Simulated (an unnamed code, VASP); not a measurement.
## Two plane-wave programs on BaTiO3

```xyz
5
Lattice="3.9940 0.0000 0.0000 0.0000 3.9940 0.0200 0.0000 0.0200 3.9940" Properties=species:S:1:pos:R:3 pbc="T T T"
Ba    1.9970    2.0070    2.0070
Ti    0.0000    0.0000    0.0000
O     1.9970    0.0000    0.0000
O     0.0000    1.9970    0.0100
O     0.0000    0.0100    1.9970
```

Change from the starting cell: strain +0.0100 x Voigt [0, 0, 0, 1, 0, 0], atoms carried along.

Alike in both runs: task single point; functional r2SCAN; k mesh 8 × 8 × 8; occupations gaussian, width 0.05 eV; no spin polarisation.

```csv
,VASP,unnamed code
version,VASP 6.6.1,unnamed code
potentials or method,"VASP PAW PBE potentials, release 64 (Ba_sv, Ti_sv, O)","scalar-relativistic, plane waves, PAW"
plane-wave cutoff (eV),520,500
valence electrons in the cell,40,40
```

The unnamed code gave:

| Property | Result |
| --- | --- |
| gap on the k mesh at the Fermi level (eV) | 2.15 |
| least direct gap on the mesh (eV) | 2.23 |
| pressure (GPa) | 0.0 |
| traceless stress, the component that is largest in VASP (GPa) | -1.33 |

Q: Which values does VASP return?

A: gap on the k mesh at the Fermi level (eV): 2.12; least direct gap on the mesh (eV): 2.25; pressure (GPa): 2.0; traceless stress, the component that is largest in VASP (GPa): -1.37.

VASP's potentials were made for PBE, not for r2SCAN.

Neither program's run includes spin-orbit coupling.

Time and hardware:

- unnamed code: 31 s of wall time on 1 thread of an AMD EPYC (Zen 3), started by `dft run input.yaml --threads 1 --pin off --max-ram 2560MiB --backend cpu --events-out ev --progress --plain --runs-dir out`.

Each time is that of a single run on a host shared with other jobs, which can slow it. A run may also have computed things that aren't shown. The unnamed code was a development build.
